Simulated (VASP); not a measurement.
# Si (Fd-3m) in VASP: further runs

Runs on Si. Level: LDA. Tasks: elastic constants.

All numbers are computed with VASP 6.6.1; they aren't measurements. Logs are shortened: lines on timing, memory, paths and dates and some standing lists are left out, and cuts for length are marked.

## 1. The cell of the first run

It takes space group Fd-3m (No. 227, cubic). The conventional cell has a = 5.189 Å, b = 5.189 Å, c = 5.189 Å, α = 90.00°, β = 90.00°, γ = 90.00°. Within 3.0 Å of Si (site symmetry -43m) lie 4 Si at 2.25 Å.

## 2. Elastic constants, LDA

File INCAR:

```
PREC = Accurate
ENCUT = 600
EDIFF = 1E-8
ISMEAR = 0
SIGMA = 0.01
LREAL = False
LASPH = True
NELM = 60
ALGO = Normal
ISIF = 3
LWAVE = False
LCHARG = False
IBRION = 6
NFREE = 2
POTIM = 0.015
NSW = 1
```

File KPOINTS:

```
Automatic mesh
0
Gamma
  12 12 12
```

File POSCAR:

```
Si
1.0
    0.0000000000      2.5943464380      2.5943464380
    2.5943464380      0.0000000000      2.5943464380
    2.5943464380      2.5943464380      0.0000000000
Si
2
Direct
    0.5000000000      0.5000000000      0.5000000000
    0.7500000000      0.7500000000      0.7500000000
```

Potentials or basis: VASP PAW LDA potentials, release 64 (Si).

Command:

```bash
> cat potpaw_LDA.64/Si/POTCAR > POTCAR
> mpirun -np 1 vasp_std > vasp.out
```

OUTCAR:

```text
PREC = Accurate
   ENCUT = 600
   EDIFF = 1E-8
   ISMEAR = 0
   LREAL = False
   LASPH = True
   NELM = 60
   ISIF = 3
   IBRION = 6
   NFREE = 2
   POTIM = 0.015
   NSW = 1

 ion  position               nearest neighbor table
   1  0.500  0.500  0.500-   2 2.25   2 2.25   2 2.25   2 2.25
   2  0.750  0.750  0.750-   1 2.25   1 2.25   1 2.25   1 2.25

  LATTYP: Found a face centered cubic cell.
 ALAT       =     5.1886928760

  Lattice vectors:

 A1 = (   0.0000000000,   2.5943464380,   2.5943464380)
 A2 = (   2.5943464380,   0.0000000000,   2.5943464380)
 A3 = (   2.5943464380,   2.5943464380,   0.0000000000)

Analysis of symmetry for initial positions (statically):
=====================================================================
 Subroutine PRICEL returns:
 Original cell was already a primitive cell.

 Routine SETGRP: Setting up the symmetry group for a
 face centered cubic supercell.

 Subroutine GETGRP returns: Found 48 space group operations
 (whereof 24 operations were pure point group operations)
 out of a pool of 48 trial point group operations.

The static configuration has the point symmetry T_d .
 The point group associated with its full space group is O_h .

Analysis of symmetry for dynamics (positions and initial velocities):
=====================================================================
 Subroutine PRICEL returns:
 Original cell was already a primitive cell.

 Routine SETGRP: Setting up the symmetry group for a
 face centered cubic supercell.

 Subroutine GETGRP returns: Found 48 space group operations
 (whereof 24 operations were pure point group operations)
 out of a pool of 48 trial point group operations.

The dynamic configuration has the point symmetry T_d .
 The point group associated with its full space group is O_h .

 Subroutine INISYM returns: Found 48 space group operations
 (whereof 24 operations are pure point group operations),
 and found     1 'primitive' translations

----------------------------------------------------------------------------------------

                                     Primitive cell

  volume of cell :      34.9232

  direct lattice vectors                    reciprocal lattice vectors
     0.000000000  2.594346438  2.594346438    -0.192726766  0.192726766  0.192726766
     2.594346438  0.000000000  2.594346438     0.192726766 -0.192726766  0.192726766
     2.594346438  2.594346438  0.000000000     0.192726766  0.192726766 -0.192726766

  length of vectors
     3.668959918  3.668959918  3.668959918     0.333812551  0.333812551  0.333812551

  position of ions in fractional coordinates (direct lattice)
     0.500000000  0.500000000  0.500000000
     0.750000000  0.750000000  0.750000000

  ion indices of the primitive-cell ions
   primitive index   ion index
                 1           1
                 2           2

----------------------------------------------------------------------------------------

 KPOINTS: Automatic mesh

Automatic generation of k-mesh.
 Grid dimensions read from file:
 generate k-points for:   12   12   12

 Generating k-lattice:

  Cartesian coordinates                     Fractional coordinates (reciprocal lattice)
    -0.016060564  0.016060564  0.016060564     0.083333333  0.000000000  0.000000000
     0.016060564 -0.016060564  0.016060564     0.000000000  0.083333333  0.000000000
     0.016060564  0.016060564 -0.016060564     0.000000000  0.000000000  0.083333333

  Length of vectors
     0.027817713  0.027817713  0.027817713

  Shift w.r.t. Gamma in fractional coordinates (k-lattice)
     0.000000000  0.000000000  0.000000000

 Subroutine IBZKPT returns following result:
 ===========================================

 Found     72 irreducible k-points:

 Following reciprocal coordinates:
            Coordinates               Weight
  0.000000  0.000000  0.000000      1.000000
  0.083333  0.000000  0.000000      8.000000
  0.166667  0.000000  0.000000      8.000000
  0.250000  0.000000  0.000000      8.000000
  0.333333  0.000000  0.000000      8.000000
  0.416667  0.000000  0.000000      8.000000
[... 16 lines left out ...]
  0.500000  0.166667  0.000000     24.000000
 -0.416667  0.166667  0.000000     24.000000
 [... further k-points ...]
   k-points           NKPTS =     72   k-points in BZ     NKDIM =     72   number of bands    NBANDS=      8
[... 32 lines left out ...]
   ISMEAR =     0;   SIGMA  =   0.01  broadening in eV -4-tet -1-fermi 0-gaus
   EFERMI_NEDOS =   21; number of points for ismear=-14 and -15
   IALGO  =     38    algorithm
   IMIX   =      4    mixing-type and parameters
     AMIX     =   0.40;   BMIX     =  1.00
     AMIX_MAG =   1.60;   BMIX_MAG =  1.00
  volume/ion in A,a.u.               =      17.46       117.84
  Fermi-wavevector in a.u.,A,eV,Ry     =   1.001690  1.892920 13.651864  1.003384
  Thomas-Fermi vector in A             =   2.134129
   LORBIT       =      0    0 simple, 1 ext, 2 COOP (PROOUT), +10 PAW based schemes
   GGA     = CA    functional components
   LHFCALC =     F    Hartree Fock is set to
   AEXX    =    0.0000 exact exchange contribution
   IVDW    =     0    specifies the selected vdW correction
   LEPSILON=     F    determine dielectric tensor
   LRPA    =     F    only Hartree local field effects (RPA)
 finite differences with symmetry
 non-spin polarized calculation
 Gauss-broadening in eV      SIGMA  =   0.01
  energy-cutoff  :      600.00
  volume of cell :       34.92
 maximum number of plane-waves:      1211
 NGX is ok and might be reduce to    30
   NGX = 15   NGY = 15   NGZ = 15

--------------------------------------- Ionic step        1  -------------------------------------------

 number of electron       8.0000001 magnetization

 Free energy of the ion-electron system (eV)
  ---------------------------------------------------
  ext. energy  EPLUGINS =         0.00000000
  ---------------------------------------------------
  free energy    TOTEN  =       -11.72811844 eV

  energy without entropy =      -11.72811844  energy(sigma->0) =      -11.72811844

------------------------ aborting loop because EDIFF is reached ----------------------------------------

  FORCE on cell =-STRESS in cart. coord.  units (eV):
  Direction    XX          YY          ZZ          XY          YZ          ZX
  --------------------------------------------------------------------------------------
  -------------------------------------------------------------------------------------
  Total        3.2949163      3.2949163      3.2949163      0.0000000     -0.0000000      0.0000000
  in kB      151.1614534    151.1614534    151.1614534      0.0000000     -0.0000000      0.0000000
  external PRESSURE =     151.1614534 kB  Pullay stress =       0.0000000 kB
[... 89 lines left out ...]
  FREE ENERGIE OF THE ION-ELECTRON SYSTEM (eV)
  ---------------------------------------------------
  free  energy   TOTEN  =       -11.6733473941 eV

  energy  without entropy=      -11.6733391284  energy(sigma->0) =      -11.67334326

[... ionic steps 4 to 12 ...]

--------------------------------------- Ionic step       13  -------------------------------------------

 number of electron       8.0000000 magnetization

------------------------ aborting loop because EDIFF is reached ----------------------------------------
[... 67 lines left out ...]
--------------------------------------- Ionic step       15  -------------------------------------------

 number of electron       8.0000000 magnetization

 Free energy of the ion-electron system (eV)
  ---------------------------------------------------
  ext. energy  EPLUGINS =         0.00000000
  ---------------------------------------------------
  free energy    TOTEN  =       -11.72617325 eV

  energy without entropy =      -11.72617325  energy(sigma->0) =      -11.72617325

 E-fermi :   7.3971     XC(G=0): -10.1293

 val. band max:        7.3304899774   @ k =   0.0000   0.0000   0.0000
 cond. band min:       7.4614808307   @ k =   0.0000   0.4167   0.4167
 fundamental gap:      0.1309908532
 Fermi energy:         7.3971079760

 k-point     1 :       0.0000    0.0000    0.0000
  band No.  band energies     occupation
      1      -5.6926      2.00000
      2       7.1785      2.00000
      3       7.2551      2.00000
      4       7.3305      2.00000
      5       9.7836      0.00000
      6       9.8250      0.00000
      7       9.8679      0.00000
      8      12.0990      0.00000
[... 243 lines left out ...]
 k-point    24 :      -0.4167    0.1667    0.0000
  band No.  band energies     occupation
      1      -2.7034      2.00000
      2      -0.0983      2.00000
      3       3.9059      2.00000
      4       5.4757      2.00000
      5       9.3746      0.00000
      6      11.5680      0.00000
      7      11.6412      0.00000
      8      15.6947      0.00000

 [... further k-points ...]
[... 5 lines left out ...]
  --------------------------------------------------------------------------------------
  -------------------------------------------------------------------------------------
  Total        3.2933024      3.2991583      3.2991583      0.0000000     -0.2418867      0.0000000
  in kB      151.0874136    151.3560678    151.3560678      0.0000000    -11.0970785      0.0000000
  external PRESSURE =     151.2665164 kB  Pullay stress =       0.0000000 kB
[... 17 lines left out ...]
  FREE ENERGIE OF THE ION-ELECTRON SYSTEM (eV)
  ---------------------------------------------------
  free  energy   TOTEN  =       -11.7261732460 eV

  energy  without entropy=      -11.7261732460  energy(sigma->0) =      -11.72617325

 INTERNAL STRAIN TENSORS FROM STRAINED CELLS
 ============================================

 INTERNAL STRAIN TENSOR FOR ION    1 for displacements in x,y,z  (eV/Angst):
          X           Y           Z          XY          YZ          ZX
  --------------------------------------------------------------------------------
  x    -0.00000    -0.00000     0.00000     0.00000    16.12881     0.00000
  y    -0.00000    -0.00000     0.00000     0.00000    -0.00000    16.12884
  z    -0.00000    -0.00000     0.00000    16.12868    -0.00000     0.00000

 INTERNAL STRAIN TENSORS FROM DISPLACED ATOMS
 ============================================

 INTERNAL STRAIN TENSOR FOR ION    1 for displacements in x,y,z  (eV/Angst):
          X           Y           Z          XY          YZ          ZX
  --------------------------------------------------------------------------------
  x     0.00000     0.00000     0.00000     0.00000    16.12632     0.00000
  y     0.00000     0.00000     0.00000     0.00000     0.00000    16.12632
  z     0.00000     0.00000     0.00000    16.12632     0.00000     0.00000

 INTERNAL STRAIN TENSOR FOR ION    2 for displacements in x,y,z  (eV/Angst):
          X           Y           Z          XY          YZ          ZX
  --------------------------------------------------------------------------------
  x     0.00000     0.00000     0.00000     0.00000   -16.12632     0.00000
  y     0.00000     0.00000     0.00000     0.00000     0.00000   -16.12632
  z     0.00000     0.00000     0.00000   -16.12632     0.00000     0.00000

 Eigenvectors and eigenvalues of the dynamical matrix
 ----------------------------------------------------

   1 f  =   17.345941 THz   108.987763 2PiTHz  578.598319 cm-1    71.737016 meV
             X         Y         Z           dx          dy          dz
      2.594346  2.594346  2.594346     0.000000   -0.707107    0.000000
      3.891520  3.891520  3.891520     0.000000    0.707107    0.000000
[... 21 lines left out ...]
   6 f  =    0.000000 THz     0.000000 2PiTHz    0.000000 cm-1     0.000000 meV
             X         Y         Z           dx          dy          dz
      2.594346  2.594346  2.594346     0.000000    0.000000    0.707107
      3.891520  3.891520  3.891520     0.000000    0.000000    0.707107

--------------------------------------------------------------------------------------------------------

 ELASTIC MODULI CONTR FROM IONIC RELAXATION (kBar)
 Direction    XX          YY          ZZ          XY          YZ          ZX
 --------------------------------------------------------------------------------
 XX           0.0000      0.0000      0.0000      0.0000      0.0000      0.0000
 YY           0.0000      0.0000      0.0000      0.0000      0.0000      0.0000
 ZZ           0.0000      0.0000      0.0000      0.0000      0.0000      0.0000
 XY           0.0000      0.0000      0.0000   -690.1259      0.0000      0.0000
 YZ           0.0000      0.0000      0.0000      0.0000   -690.1259      0.0000
 ZX           0.0000      0.0000      0.0000      0.0000      0.0000   -690.1259
 --------------------------------------------------------------------------------

 TOTAL ELASTIC MODULI (kBar)
 Direction    XX          YY          ZZ          XY          YZ          ZX
 --------------------------------------------------------------------------------
 XX        2006.7678   1099.2565   1099.2565      0.0000      0.0000     -0.0000
 YY        1099.2565   2006.7678   1099.2565      0.0000      0.0000     -0.0000
 ZZ        1099.2565   1099.2565   2006.7678     -0.0000      0.0000     -0.0000
 XY           0.0000      0.0000     -0.0000    782.9727      0.0000      0.0000
 YZ           0.0000      0.0000      0.0000      0.0000    782.9727      0.0000
 ZX          -0.0000     -0.0000     -0.0000      0.0000      0.0000    782.9727
 --------------------------------------------------------------------------------
```

Run time: 32 min. Hardware: 1 thread of Intel Xeon 8259CL, shared host; peak memory 0.35 GiB.

Results:

* Elastic constants C11, C12, C44: 216, 125, 78 GPa
* Voigt bulk modulus: 155 GPa
* Highest phonon frequency at Γ: 579 cm⁻¹

Phonon frequencies in cm⁻¹ (negative: imaginary):
```
              q point        frequencies
(0.000, 0.000, 0.000)  0 0 0 579 579 579
```

Elastic tensor in Voigt notation (GPa, in the Cartesian axes of the cell as first typed):
```
216 125 125   0   0   0
125 216 125   0   0   0
125 125 216   0   0   0
  0   0   0  78   0   0
  0   0   0   0  78   0
  0   0   0   0   0  78
```

Clamped-ion elastic tensor (GPa):
```
216 125 125   0   0   0
125 216 125   0   0   0
125 125 216   0   0   0
  0   0   0 147   0   0
  0   0   0   0 147   0
  0   0   0   0   0 147
```

Note on the elastic constants: the cell is under a pressure of 15.1 GPa, the mean of the first three numbers on OUTCAR's first "in kB" line. By convention, VASP's IBRION = 6 tables give the curvature of the energy in logarithmic strain, while the moduli and stability follow from the slopes of stress against strain. In a stressed cell the two differ by the pressure in the nine constants of the upper-left block (C11, C12, …, C33). So 15.1 GPa was added to those nine, and the others, such as C44, are unchanged. That makes C11 216 GPa in place of 201, and the Voigt bulk modulus 155 GPa in place of 140. The table in the OUTCAR excerpt is as VASP printed it.

Caveat: the cell is under stress, which shifts elastic constants.

## 3. Elastic constants, LDA

This run uses another cell than the first one, of 18.35 Å³/atom.

File INCAR:

```
  PREC = Accurate
  ENCUT = 600
  EDIFF = 1E-8
  ISMEAR = 0
  SIGMA = 0.01
  LREAL = F
  LASPH = T
  NELM = 80
  ALGO = Normal
  ISIF = 3
  LWAVE = F
  LCHARG = F
  GGA = CA
  NBANDS = 11
  IBRION = 6
  NFREE = 2
  POTIM = 0.015
  NSW = 1
```

File KPOINTS:

```
regular mesh
0
Gamma
  12 12 12
```

File POSCAR:

```
Si
1.0
    0.0000000000      2.6376288514      2.6376288514
    2.6376288514      0.0000000000      2.6376288514
    2.6376288514      2.6376288514      0.0000000000
Si
2
Direct
    0.5000000000      0.5000000000      0.5000000000
    0.7500000000      0.7500000000      0.7500000000
```

Potentials or basis: VASP PAW LDA potentials, release 64 (Si).

Command:

```bash
> cat potpaw_LDA.64/Si/POTCAR > POTCAR
> mpirun -np 1 vasp_std > vasp.out
```

Wall time 35 min (1 thread of Intel Xeon 8259CL, shared host); peak memory 0.43 GiB.

Results (log left out):

```
Elastic constants C11, C12, C44 : 193, 97, 79 GPa
Voigt bulk modulus              : 129 GPa
Highest phonon frequency at Γ   : 551 cm⁻¹
```

Phonon frequencies in cm⁻¹ (negative: imaginary):
```tsv
q point	frequencies
(0.000, 0.000, 0.000)	0 0 0 551 551 551
```

Elastic tensor in Voigt notation (GPa, in the Cartesian axes of the cell as first typed):
```
193  97  97   0   0   0
 97 193  97   0   0   0
 97  97 193   0   0   0
  0   0   0  79   0   0
  0   0   0   0  79   0
  0   0   0   0   0  79
```

Clamped-ion elastic tensor (GPa):
```
193  97  97   0   0   0
 97 193  97   0   0   0
 97  97 193   0   0   0
  0   0   0 129   0   0
  0   0   0   0 129   0
  0   0   0   0   0 129
```

Note on the elastic constants: here the cell is under a pressure of 8.1 GPa, so 8.1 GPa was added to the nine constants of the upper-left block (C11, C12, …, C33). That makes C11 193 GPa in place of 185, and the Voigt bulk modulus 129 GPa in place of 121.

Caveat: the cell is under stress, which shifts elastic constants.

## 4. Elastic constants, LDA

This run uses another cell than the first one, of 19.14 Å³/atom.

File INCAR:

```
ALGO = Normal ; EDIFF = 1E-8
ENCUT = 600 ; GGA = CA
IBRION = 6 ; ISIF = 3
ISMEAR = 0 ; LASPH = True
LCHARG = False ; LREAL = False
LWAVE = False ; NBANDS = 11
NELM = 100 ; NFREE = 2
NSW = 1 ; POTIM = 0.015
PREC = Accurate ; SIGMA = 0.01
```

File KPOINTS:

```
k-points
0
Gamma
  12 12 12
```

File POSCAR:

```
Si
1.0
    0.0000000000      2.6749058446      2.6749058446
    2.6749058446      0.0000000000      2.6749058446
    2.6749058446      2.6749058446      0.0000000000
Si
2
Direct
    0.5000000000      0.5000000000      0.5000000000
    0.7500000000      0.7500000000      0.7500000000
```

Command:

```bash
> cat potpaw_LDA.64/Si/POTCAR > POTCAR
> mpirun -np 1 vasp_std > vasp.out
```

Run time: 32 min. Hardware: 1 thread of Intel Xeon 8259CL, shared host; peak memory 0.44 GiB.

It converged, with:

```yaml
Elastic_constants_C11_C12_C44: 174, 77, 78 GPa
Voigt_bulk_modulus: 109 GPa
Highest_phonon_frequency_at_Γ: 528 cm⁻¹
```

Phonon frequencies in cm⁻¹ (negative: imaginary):
| q point | frequencies |
| --- | --- |
| (0.000, 0.000, 0.000) | 0 0 0 528 528 528 |

Elastic tensor in Voigt notation (GPa, in the Cartesian axes of the cell as first typed):
```
174  77  77   0   0   0
 77 174  77   0   0   0
 77  77 174   0   0   0
  0   0   0  78   0   0
  0   0   0   0  78   0
  0   0   0   0   0  78
```

Clamped-ion elastic tensor (GPa):
```
174  77  77   0   0   0
 77 174  77   0   0   0
 77  77 174   0   0   0
  0   0   0 115   0   0
  0   0   0   0 115   0
  0   0   0   0   0 115
```

Note on the elastic constants: here the cell is under a pressure of 3.1 GPa, so 3.1 GPa was added to the nine constants of the upper-left block (C11, C12, …, C33). That makes C11 174 GPa in place of 171, and the Voigt bulk modulus 109 GPa in place of 106.

Caveat: the cell is under stress, which shifts elastic constants.
